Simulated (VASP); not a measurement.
# Mn (P6_3/mmc) in VASP: further runs, part 2 of 2

VASP 6.6.1. Earlier steps stand in the parts before.

## Step 4: Single point, PBEsol (9.50 Å³/atom)

This run uses another cell than the first one, of 9.50 Å³/atom.

Contents of INCAR:

```
ALGO = Normal
EDIFF = 1E-6
ENCUT = 520
GGA = PS
ISIF = 2
ISMEAR = -1
LASPH = True
LCHARG = False
LREAL = False
LWAVE = False
NBANDS = 20
NELM = 80
PREC = Accurate
SIGMA = 0.1
```

Contents of KPOINTS:

```
k-points
0
Gamma
  17 17 9
```

Contents of POSCAR:

```
Mn
1.0
    2.3862563156      0.0000000000      0.0000000000
   -1.1931281578      2.0665585893      0.0000000000
    0.0000000000      0.0000000000      3.8548008629
Mn
2
Direct
    0.3333333333      0.6666666667      0.2500000000
    0.6666666667      0.3333333333      0.7500000000
```

Potentials or basis: VASP PAW PBE potentials, release 64 (Mn_pv).

Command:

```sh
> cat potpaw_PBE.64/Mn_pv/POTCAR > POTCAR
> mpirun -np 1 vasp_std > vasp.out
```

OUTCAR:

```text
EDIFF = 1E-6
   ENCUT = 520
   GGA = PS
   ISIF = 2
   ISMEAR = -1
   LASPH = True
   LREAL = False
   NELM = 80
   PREC = Accurate

 ion  position               nearest neighbor table
   1  0.333  0.667  0.250-   2 2.37   2 2.37   2 2.37   2 2.37   2 2.37   2 2.37
   2  0.667  0.333  0.750-   1 2.37   1 2.37   1 2.37   1 2.37   1 2.37   1 2.37

  LATTYP: Found a hexagonal cell.
 ALAT       =     2.3862563156
 C/A-ratio  =     1.6154177729

  Lattice vectors:

 A1 = (   2.3862563156,   0.0000000000,   0.0000000000)
 A2 = (  -1.1931281578,   2.0665585893,   0.0000000000)
 A3 = (   0.0000000000,   0.0000000000,   3.8548008629)

Analysis of symmetry for initial positions (statically):
=====================================================================
 Subroutine PRICEL returns:
 Original cell was already a primitive cell.

 Routine SETGRP: Setting up the symmetry group for a
 hexagonal supercell.

 Subroutine GETGRP returns: Found 24 space group operations
 (whereof 12 operations were pure point group operations)
 out of a pool of 24 trial point group operations.

The static configuration has the point symmetry D_3d.
 The point group associated with its full space group is D_6h.

Analysis of symmetry for dynamics (positions and initial velocities):
=====================================================================
 Subroutine PRICEL returns:
 Original cell was already a primitive cell.

 Routine SETGRP: Setting up the symmetry group for a
 hexagonal supercell.

 Subroutine GETGRP returns: Found 24 space group operations
 (whereof 12 operations were pure point group operations)
 out of a pool of 24 trial point group operations.

The dynamic configuration has the point symmetry D_3d.
 The point group associated with its full space group is D_6h.

 Subroutine INISYM returns: Found 24 space group operations
 (whereof 12 operations are pure point group operations),
 and found     1 'primitive' translations

----------------------------------------------------------------------------------------

                                     Primitive cell

  volume of cell :      19.0093

  direct lattice vectors                    reciprocal lattice vectors
     2.386256316  0.000000000  0.000000000     0.419066466  0.241948137  0.000000000
    -1.193128158  2.066558589  0.000000000     0.000000000  0.483896273  0.000000000
     0.000000000  0.000000000  3.854800863     0.000000000  0.000000000  0.259416773

  length of vectors
     2.386256316  2.386256316  3.854800863     0.483896273  0.483896273  0.259416773

  position of ions in fractional coordinates (direct lattice)
     0.333333333  0.666666667  0.250000000
     0.666666667  0.333333333  0.750000000

  ion indices of the primitive-cell ions
   primitive index   ion index
                 1           1
                 2           2

----------------------------------------------------------------------------------------

 KPOINTS: k-points

Automatic generation of k-mesh.
 Grid dimensions read from file:
 generate k-points for:   17   17    9

 Generating k-lattice:

  Cartesian coordinates                     Fractional coordinates (reciprocal lattice)
     0.024650969  0.014232243  0.000000000     0.058823529  0.000000000  0.000000000
     0.000000000  0.028464487  0.000000000     0.000000000  0.058823529  0.000000000
     0.000000000  0.000000000  0.028824086     0.000000000  0.000000000  0.111111111

  Length of vectors
     0.028464487  0.028464487  0.028824086

  Shift w.r.t. Gamma in fractional coordinates (k-lattice)
     0.000000000  0.000000000  0.000000000

 Subroutine IBZKPT returns following result:
 ===========================================

 Found    165 irreducible k-points:

 Following reciprocal coordinates:
            Coordinates               Weight
  0.000000  0.000000  0.000000      1.000000
  0.058824 -0.000000  0.000000      6.000000
  0.117647  0.000000  0.000000      6.000000
  0.176471 -0.000000  0.000000      6.000000
  0.235294  0.000000  0.000000      6.000000
  0.294118  0.000000  0.000000      6.000000
[... 16 lines left out ...]
  0.411765  0.117647  0.000000     12.000000
  0.176471  0.176471  0.000000      6.000000
 [... further k-points ...]
   k-points           NKPTS =    165   k-points in BZ     NKDIM =    165   number of bands    NBANDS=     20
   number of dos      NEDOS =    301   number of ions     NIONS =      2
   total plane-waves  NPLWV =   9720
   dimension x,y,z NGX =    18 NGY =   18 NGZ =   30
   dimension x,y,z NGXF=    36 NGYF=   36 NGZF=   60
   ions per type =               2
   NGX,Y,Z   is equivalent  to a cutoff of  12.54, 12.54, 12.94 a.u.
   NGXF,Y,Z  is equivalent  to a cutoff of  25.08, 25.08, 25.88 a.u.
 SYSTEM =  unknown system
   PREC   = accura    normal or accurate (medium, high low for compatibility)
   ISTART =      0    job   : 0-new  1-cont  2-samecut
   ICHARG =      2    charge: 1-file 2-atom 10-const
   ISPIN  =      1    spin polarized calculation?
   LNONCOLLINEAR =      F non collinear calculations
   LSORBIT =      F    spin-orbit coupling
   LASPH  =      T    aspherical Exc in radial PAW
   ENCUT  =  520.0 eV  38.22 Ry    6.18 a.u.   4.44  4.44  7.17*2*pi/ulx,y,z
   NELM   =     80;   NELMIN=  2; NELMDL= -5     # of ELM steps
   EDIFF  = 0.1E-05   stopping-criterion for ELM
   LREAL  =      F    real-space projection
   EDIFFG = 0.1E-04   stopping-criterion for IOM
   NSW    =      0    number of steps for IOM
   IBRION =     -1    ionic relax: 0-MD 1-quasi-New 2-CG
   NFREE  =      0    steps in history (QN), initial steepest desc. (CG)
   ISIF   =      2    stress and relaxation
   ISYM   =      2    0-nonsym 1-usesym 2-fastsym
   POTIM  = 0.5000    time-step for ionic-motion
   TEBEG  =    0.0;   TEEND  =   0.0 temperature during run
   PSTRESS=    0.0 pullay stress
   NELECT =      26.0000    total number of electrons
   NUPDOWN=      -1.0000    fix difference up-down
   EMIN   =  10.00;   EMAX   =-10.00  energy-range for DOS
   EFERMI =   0.00;   METHOD = LEGACY
   ISMEAR =    -1;   SIGMA  =   0.10  broadening in eV -4-tet -1-fermi 0-gaus
   EFERMI_NEDOS =   21; number of points for ismear=-14 and -15
   IALGO  =     38    algorithm
   IMIX   =      4    mixing-type and parameters
     AMIX     =   0.40;   BMIX     =  1.00
     AMIX_MAG =   1.60;   BMIX_MAG =  1.00
  volume/ion in A,a.u.               =       9.50        64.14
  Fermi-wavevector in a.u.,A,eV,Ry     =   1.817232  3.434070 44.930953  3.302332
  Thomas-Fermi vector in A             =   2.874479
   LORBIT       =      0    0 simple, 1 ext, 2 COOP (PROOUT), +10 PAW based schemes
   GGA     = PS    functional components
   LHFCALC =     F    Hartree Fock is set to
   AEXX    =    0.0000 exact exchange contribution
   IVDW    =     0    specifies the selected vdW correction
   LEPSILON=     F    determine dielectric tensor
   LRPA    =     F    only Hartree local field effects (RPA)
 non-spin polarized calculation
  energy-cutoff  :      520.00
  volume of cell :       19.01
 maximum number of plane-waves:       537
 NGX is ok and might be reduce to    18
   NGX =  9   NGY =  9   NGZ = 15

 number of electron      25.9999976 magnetization

 Free energy of the ion-electron system (eV)
  ---------------------------------------------------
  ext. energy  EPLUGINS =         0.00000000
  ---------------------------------------------------
  free energy    TOTEN  =       -19.31137827 eV

  energy without entropy =      -19.23201981  energy(sigma->0) =      -19.27169904

 E-fermi :  12.0354     XC(G=0): -14.9537

 val. band max:       12.0316462319   @ k =   0.1765   0.0588   0.1111
 cond. band min:      12.0396780854   @ k =   0.3529   0.0588   0.2222
 fundamental gap:      0.0080318534
 Fermi energy:        12.0354161033

 k-point     1 :       0.0000    0.0000    0.0000
  band No.  band energies     occupation
      1     -36.3363      2.00000
      2     -35.3445      2.00000
      3     -35.3445      2.00000
      4     -35.1908      2.00000
      5     -35.1908      2.00000
      6     -35.1690      2.00000
[... 12 lines left out ...]
     19      22.8432      0.00000
     20      33.6138      0.00000
[... 507 lines left out ...]
 k-point    24 :       0.1765    0.1765    0.0000
  band No.  band energies     occupation
      1     -36.0347      2.00000
      2     -35.8163      2.00000
      3     -35.8139      2.00000
      4     -35.5046      2.00000
      5     -35.3528      2.00000
      6     -35.3038      2.00000
[... 12 lines left out ...]
     19      22.9957      0.00000
     20      27.4847      0.00000

 [... further k-points ...]

------------------------ aborting loop because EDIFF is reached ----------------------------------------

  FORCE on cell =-STRESS in cart. coord.  units (eV):
  Direction    XX          YY          ZZ          XY          YZ          ZX
  --------------------------------------------------------------------------------------
  -------------------------------------------------------------------------------------
  Total        3.6328703      3.6328703      3.5995631      0.0000000      0.0000000      0.0000000
  in kB      306.1919079    306.1919079    303.3846529      0.0000000      0.0000000      0.0000000
  external PRESSURE =     305.2561562 kB  Pullay stress =       0.0000000 kB

 VOLUME and BASIS-vectors are now :
 -----------------------------------------------------------------------------
  energy-cutoff  :      520.00
  volume of cell :       19.01
      direct lattice vectors                 reciprocal lattice vectors
     2.386256316  0.000000000  0.000000000     0.419066466  0.241948137  0.000000000
    -1.193128158  2.066558589  0.000000000     0.000000000  0.483896273  0.000000000
     0.000000000  0.000000000  3.854800863     0.000000000  0.000000000  0.259416773

 POSITION                                       TOTAL-FORCE (eV/Angst)
 -----------------------------------------------------------------------------------
     -0.00000      1.37771      0.96370        -0.000000      0.000000      0.000000
      1.19313      0.68885      2.89110         0.000000      0.000000      0.000000
 -----------------------------------------------------------------------------------
    total drift:                               -0.000000      0.000000     -0.000000

  FREE ENERGIE OF THE ION-ELECTRON SYSTEM (eV)
  ---------------------------------------------------
  free  energy   TOTEN  =       -19.3113782744 eV

  energy  without entropy=      -19.2320198096  energy(sigma->0) =      -19.27169904
```

Wall time 80 s (1 thread of Intel Xeon 8259CL, shared host); peak memory 0.17 GiB.

What came out:

| Property | Result |
| --- | --- |
| Free energy | -19.3114 eV |
| Pressure | 30.5 GPa |
| Band gap on the k mesh | zero (bands 13 and 14 overlap by 2.34 eV) |

Stress tensor (GPa, compression positive):
```
30.62  0.00  0.00
 0.00 30.62  0.00
 0.00  0.00 30.34
```

Caveat: the cell stands under pressure; the PAW data sets were made with another functional, which shifts forces and pressure a little; the run has no spin polarisation. Spin polarisation is off, so any magnetic state and its effect on volume and gap are missing.

## Step 5: Overview

| cell | k mesh | gap on the mesh (eV) | pressure (GPa) |
| --- | --- | --- | --- |
| a = 2.454, b = 2.454, c = 3.963 Å, angles 90.0, 90.0, 120.0°, 2 atoms | 14 × 14 × 8 | none | 0.0 |
| a = 2.351, b = 2.351, c = 3.798 Å, angles 90.0, 90.0, 120.0°, 2 atoms | 17 × 17 × 9 | none | 52.2 |
| a = 2.386, b = 2.386, c = 3.855 Å, angles 90.0, 90.0, 120.0°, 2 atoms | 17 × 17 × 9 | none | 30.5 |

Alike in all rows: task single point; level PBEsol; potentials or basis VASP PAW PBE potentials, release 64 (Mn_pv); no spin polarisation; cutoff (eV) 520; smearing fermi-dirac 0.1 eV.

Caveats: the PAW data sets were made with another functional, which shifts forces and pressure a little; the run has no spin polarisation; the cell stands under pressure (at least some runs).

Absolute energies hang on the potentials; compare differences alone.
